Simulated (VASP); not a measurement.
# Zr2Cl (Aea2) in VASP: single point with PBE

Aim: the single point of Zr2Cl with PBE.

All numbers are computed with VASP 6.6.1; they aren't measurements. Logs are shortened: lines on timing, memory, paths and dates and some standing lists are left out, and cuts for length are marked.

**1. The cell of the first run**

Symmetry: Aea2, No. 41, orthorhombic system. Conventional cell: a = 6.454 Å, b = 6.506 Å, c = 6.054 Å, α = 90.00°, β = 90.00°, γ = 90.00°. Zr (site symmetry 1) has 3 Cl at 2.53 to 2.64 Å and 7 Zr at 3.00 to 3.47 Å within 3.5 Å. Within 3.3 Å of Cl (site symmetry 2) lie 6 Zr at 2.53 to 2.64 Å.

The cell was generated, and may not be a known phase.

**2. Single point, PBE**

INCAR

```
PREC = Accurate
ENCUT = 500
EDIFF = 1E-6
ISMEAR = 0
SIGMA = 0.2
LREAL = F
LASPH = T
NELM = 120
ALGO = Normal
ISIF = 2
LWAVE = F
LCHARG = F
GGA = PE
NBANDS = 40
GGA_COMPAT = F
```

KPOINTS

```
regular mesh
0
Gamma
  3 4 4
```

POSCAR

```
Zr2Cl
1.0
    6.4544723275      0.0000000000      0.0000000000
    0.0000000000      3.2530693665      3.0267688606
    0.0000000000     -3.2530693665      3.0267688606
Zr Cl
4 2
Direct
    0.8443798693      1.0143486227      0.3572580655
    0.1556201307      0.3572580655      1.0143486227
    0.6556201307      0.5143486227      0.8572580655
    0.3443798693      0.8572580655      0.5143486227
    0.5000000000      1.0381463118      1.0381463118
    0.0000000000      0.5381463118      0.5381463118
```

Potentials or basis: VASP PAW PBE potentials, release 64 (Zr_sv, Cl).

Launch:

```
$ cat potpaw_PBE.64/Zr_sv/POTCAR potpaw_PBE.64/Cl/POTCAR > POTCAR
$ mpirun -np 1 vasp_std > vasp.out
```

OUTCAR:

```text
PREC = Accurate
   ENCUT = 500
   EDIFF = 1E-6
   ISMEAR = 0
   LREAL = F
   LASPH = T
   NELM = 120
   ISIF = 2
   GGA = PE

 ion  position               nearest neighbor table
   1  0.844  0.014  0.357-   6 2.53   6 2.61   5 2.64   2 3.00   3 3.26   3 3.26   4 3.39   4 3.39
                             3 3.47   3 3.47   2 3.77   2 3.77
   2  0.156  0.357  0.014-   6 2.53   6 2.61   5 2.64   1 3.00   4 3.26   4 3.26   3 3.39   3 3.39
                             4 3.47   4 3.47   1 3.77   1 3.77
   3  0.656  0.514  0.857-   5 2.53   5 2.61   6 2.64   4 3.00   1 3.26   1 3.26   2 3.39   2 3.39
                             1 3.47   1 3.47   4 3.77   4 3.77
   4  0.344  0.857  0.514-   5 2.53   5 2.61   6 2.64   3 3.00   2 3.26   2 3.26   1 3.39   1 3.39
                             2 3.47   2 3.47   3 3.77   3 3.77
   5  0.500  0.038  0.038-   3 2.53   4 2.53   4 2.61   3 2.61   1 2.64   2 2.64
   6  0.000  0.538  0.538-   1 2.53   2 2.53   2 2.61   1 2.61   3 2.64   4 2.64

  LATTYP: Found a base centered orthorhombic cell.
 ALAT       =     6.0535377212
 B/A-ratio  =     1.0747663652
 C/A-ratio  =     1.0662314542

  Lattice vectors:

 A1 = (   0.0000000000,   3.2530693665,   3.0267688606)
 A2 = (   0.0000000000,  -3.2530693665,   3.0267688606)
 A3 = (   6.4544723275,   0.0000000000,   0.0000000000)

Analysis of symmetry for initial positions (statically):
=====================================================================
 Subroutine PRICEL returns:
 Original cell was already a primitive cell.

 Routine SETGRP: Setting up the symmetry group for a
 base centered orthorhombic supercell.

 Subroutine GETGRP returns: Found  4 space group operations
 (whereof  2 operations were pure point group operations)
 out of a pool of  8 trial point group operations.

The static configuration has the point symmetry C_2 .
 The point group associated with its full space group is C_2v.

Analysis of symmetry for dynamics (positions and initial velocities):
=====================================================================
 Subroutine PRICEL returns:
 Original cell was already a primitive cell.

 Routine SETGRP: Setting up the symmetry group for a
 base centered orthorhombic supercell.

 Subroutine GETGRP returns: Found  4 space group operations
 (whereof  2 operations were pure point group operations)
 out of a pool of  8 trial point group operations.

The dynamic configuration has the point symmetry C_2 .
 The point group associated with its full space group is C_2v.

 Subroutine INISYM returns: Found  4 space group operations
 (whereof  2 operations are pure point group operations),
 and found     1 'primitive' translations

----------------------------------------------------------------------------------------

                                     Primitive cell

  volume of cell :     127.1052

  direct lattice vectors                    reciprocal lattice vectors
     6.454472328  0.000000000  0.000000000     0.154931333  0.000000000  0.000000000
     0.000000000  3.253069367  3.026768861     0.000000000  0.153700995  0.165192660
     0.000000000 -3.253069367  3.026768861     0.000000000 -0.153700995  0.165192660

  length of vectors
     6.454472328  4.443398479  4.443398479     0.154931333  0.225638230  0.225638230

  position of ions in fractional coordinates (direct lattice)
     0.844379869  0.014348623  0.357258065
     0.155620131  0.357258065  0.014348623
     0.655620131  0.514348623  0.857258065
     0.344379869  0.857258065  0.514348623
     0.500000000  0.038146312  0.038146312
     0.000000000  0.538146312  0.538146312

  ion indices of the primitive-cell ions
   primitive index   ion index
                 1           1
                 2           2
                 3           3
                 4           4
                 5           5
                 6           6

----------------------------------------------------------------------------------------

 KPOINTS: regular mesh

Automatic generation of k-mesh.
 Grid dimensions read from file:
 generate k-points for:    3    4    4

 Generating k-lattice:

  Cartesian coordinates                     Fractional coordinates (reciprocal lattice)
     0.051643778  0.000000000  0.000000000     0.333333333  0.000000000  0.000000000
     0.000000000  0.038425249  0.041298165     0.000000000  0.250000000  0.000000000
     0.000000000 -0.038425249  0.041298165     0.000000000  0.000000000  0.250000000

  Length of vectors
     0.051643778  0.056409558  0.056409558

  Shift w.r.t. Gamma in fractional coordinates (k-lattice)
     0.000000000  0.000000000  0.000000000

 Subroutine IBZKPT returns following result:
 ===========================================

 Found     14 irreducible k-points:

 Following reciprocal coordinates:
            Coordinates               Weight
  0.000000  0.000000  0.000000      1.000000
  0.333333  0.000000  0.000000      2.000000
  0.000000  0.250000  0.000000      4.000000
  0.333333  0.250000  0.000000      8.000000
  0.000000  0.500000  0.000000      2.000000
  0.333333  0.500000  0.000000      4.000000
  0.000000  0.250000  0.250000      2.000000
  0.333333  0.250000  0.250000      4.000000
  0.000000  0.500000  0.250000      4.000000
  0.333333  0.500000  0.250000      8.000000
  0.000000 -0.250000  0.250000      2.000000
  0.333333 -0.250000  0.250000      4.000000
  0.000000  0.500000  0.500000      1.000000
  0.333333  0.500000  0.500000      2.000000
   k-points           NKPTS =     14   k-points in BZ     NKDIM =     14   number of bands    NBANDS=     40
   number of dos      NEDOS =    301   number of ions     NIONS =      6
   total plane-waves  NPLWV =  49152
   dimension x,y,z NGX =    48 NGY =   32 NGZ =   32
   dimension x,y,z NGXF=    96 NGYF=   64 NGZF=   64
   ions per type =               4   2
   NGX,Y,Z   is equivalent  to a cutoff of  12.36, 11.97, 11.97 a.u.
   NGXF,Y,Z  is equivalent  to a cutoff of  24.73, 23.95, 23.95 a.u.
 SYSTEM =  unknown system
   PREC   = accura    normal or accurate (medium, high low for compatibility)
   ISTART =      0    job   : 0-new  1-cont  2-samecut
   ICHARG =      2    charge: 1-file 2-atom 10-const
   ISPIN  =      1    spin polarized calculation?
   LNONCOLLINEAR =      F non collinear calculations
   LSORBIT =      F    spin-orbit coupling
   LASPH  =      T    aspherical Exc in radial PAW
   ENCUT  =  500.0 eV  36.75 Ry    6.06 a.u.  11.77  8.10  8.10*2*pi/ulx,y,z
   NELM   =    120;   NELMIN=  2; NELMDL= -5     # of ELM steps
   EDIFF  = 0.1E-05   stopping-criterion for ELM
   LREAL  =      F    real-space projection
   EDIFFG = 0.1E-04   stopping-criterion for IOM
   NSW    =      0    number of steps for IOM
   IBRION =     -1    ionic relax: 0-MD 1-quasi-New 2-CG
   NFREE  =      0    steps in history (QN), initial steepest desc. (CG)
   ISIF   =      2    stress and relaxation
   ISYM   =      2    0-nonsym 1-usesym 2-fastsym
   POTIM  = 0.5000    time-step for ionic-motion
   TEBEG  =    0.0;   TEEND  =   0.0 temperature during run
   PSTRESS=    0.0 pullay stress
   NELECT =      62.0000    total number of electrons
   NUPDOWN=      -1.0000    fix difference up-down
   EMIN   =  10.00;   EMAX   =-10.00  energy-range for DOS
   EFERMI =   0.00;   METHOD = LEGACY
   ISMEAR =     0;   SIGMA  =   0.20  broadening in eV -4-tet -1-fermi 0-gaus
   EFERMI_NEDOS =   21; number of points for ismear=-14 and -15
   IALGO  =     38    algorithm
   IMIX   =      4    mixing-type and parameters
     AMIX     =   0.40;   BMIX     =  1.00
     AMIX_MAG =   1.60;   BMIX_MAG =  1.00
  volume/ion in A,a.u.               =      21.18       142.96
  Fermi-wavevector in a.u.,A,eV,Ry     =   1.288697  2.435285 22.595753  1.660741
  Thomas-Fermi vector in A             =   2.420635
   LORBIT       =      0    0 simple, 1 ext, 2 COOP (PROOUT), +10 PAW based schemes
   GGA     = PE    functional components
   LHFCALC =     F    Hartree Fock is set to
   AEXX    =    0.0000 exact exchange contribution
   IVDW    =     0    specifies the selected vdW correction
   LEPSILON=     F    determine dielectric tensor
   LRPA    =     F    only Hartree local field effects (RPA)
 non-spin polarized calculation
 Gauss-broadening in eV      SIGMA  =   0.20
  energy-cutoff  :      500.00
  volume of cell :      127.11
 maximum number of plane-waves:      3245
 NGX is ok and might be reduce to    48

 number of electron      61.9999996 magnetization

 Free energy of the ion-electron system (eV)
  ---------------------------------------------------
  ext. energy  EPLUGINS =         0.00000000
  ---------------------------------------------------
  free energy    TOTEN  =       -38.73604587 eV

  energy without entropy =      -38.57473084  energy(sigma->0) =      -38.65538836

 E-fermi :   8.9049     XC(G=0): -10.8728

 val. band max:        8.8910333665   @ k =   0.3333   0.5000   0.5000
 cond. band min:       8.9134376162   @ k =   0.3333   0.0000   0.0000
 fundamental gap:      0.0224042498
 Fermi energy:         8.9049169796

 k-point     1 :       0.0000    0.0000    0.0000
  band No.  band energies     occupation
      1     -40.1776      2.00000
      2     -40.0958      2.00000
      3     -40.0951      2.00000
      4     -40.0640      2.00000
      5     -18.5545      2.00000
      6     -18.4670      2.00000
[... 32 lines left out ...]
     39      11.7318      0.00000
     40      11.7530      0.00000

 k-point     2 :       0.3333    0.0000    0.0000
  band No.  band energies     occupation
      1     -40.1637      2.00000
      2     -40.1302      2.00000
      3     -40.0734      2.00000
      4     -40.0653      2.00000
      5     -18.4917      2.00000
      6     -18.4749      2.00000
[... 505 lines left out ...]
     39      11.2787      0.00000
     40      11.5931      0.00000

 k-point    14 :       0.3333    0.5000    0.5000
  band No.  band energies     occupation
      1     -40.1314      2.00000
      2     -40.1284      2.00000
      3     -40.0945      2.00000
      4     -40.0725      2.00000
      5     -18.6403      2.00000
      6     -18.6246      2.00000
[... 32 lines left out ...]
     39      11.4109      0.00000
     40      11.5971      0.00000

------------------------ aborting loop because EDIFF is reached ----------------------------------------

  FORCE on cell =-STRESS in cart. coord.  units (eV):
  Direction    XX          YY          ZZ          XY          YZ          ZX
  --------------------------------------------------------------------------------------
  -------------------------------------------------------------------------------------
  Total        0.2073664      0.1565133     -0.0541833      0.0000000      0.0000000      0.0000000
  in kB        2.6138795      1.9728703     -0.6829872      0.0000000      0.0000000      0.0000000
  external PRESSURE =       1.3012542 kB  Pullay stress =       0.0000000 kB

 VOLUME and BASIS-vectors are now :
 -----------------------------------------------------------------------------
  energy-cutoff  :      500.00
  volume of cell :      127.11
      direct lattice vectors                 reciprocal lattice vectors
     6.454472328  0.000000000  0.000000000     0.154931333  0.000000000  0.000000000
     0.000000000  3.253069367  3.026768861     0.000000000  0.153700995  0.165192660
     0.000000000 -3.253069367  3.026768861     0.000000000 -0.153700995  0.165192660

 POSITION                                       TOTAL-FORCE (eV/Angst)
 -----------------------------------------------------------------------------------
      5.45003     -1.11551      1.12477         0.007384     -0.001494     -0.020551
      1.00445      1.11551      1.12477        -0.007384      0.001494     -0.020551
      4.23168     -1.11551      4.15154        -0.007384     -0.001494     -0.020551
      2.22279      1.11551      4.15154         0.007384      0.001494     -0.020551
      3.22724      0.00000      0.23092         0.000000     -0.000000      0.041103
      0.00000      0.00000      3.25769         0.000000     -0.000000      0.041103
 -----------------------------------------------------------------------------------
    total drift:                               -0.000000     -0.000000     -0.000101

  FREE ENERGIE OF THE ION-ELECTRON SYSTEM (eV)
  ---------------------------------------------------
  free  energy   TOTEN  =       -38.7360458735 eV

  energy  without entropy=      -38.5747308381  energy(sigma->0) =      -38.65538836
```

Run time: 49 s. Hardware: 1 thread of Intel Xeon 8481C, shared host; peak memory 0.23 GiB.

Results:

```
Free energy            : -38.7360 eV
Pressure               : 0.1 GPa
Largest force          : 0.041 eV/Å
Band gap on the k mesh : zero (bands 31 and 32 overlap by 0.24 eV)
```

Forces in eV/Å, atoms in the order of the input:
```
Zr   0.007 -0.001 -0.021
Zr  -0.007  0.001 -0.021
Zr  -0.007 -0.001 -0.021
Zr   0.007  0.001 -0.021
Cl   0.000  0.000  0.041
Cl   0.000  0.000  0.041
```

Stress tensor (GPa, compression positive):
```
 0.26  0.00  0.00
 0.00  0.20  0.00
 0.00  0.00 -0.07
```

The gap in the log of VASP goes by the Fermi energy; the results here count the filled bands.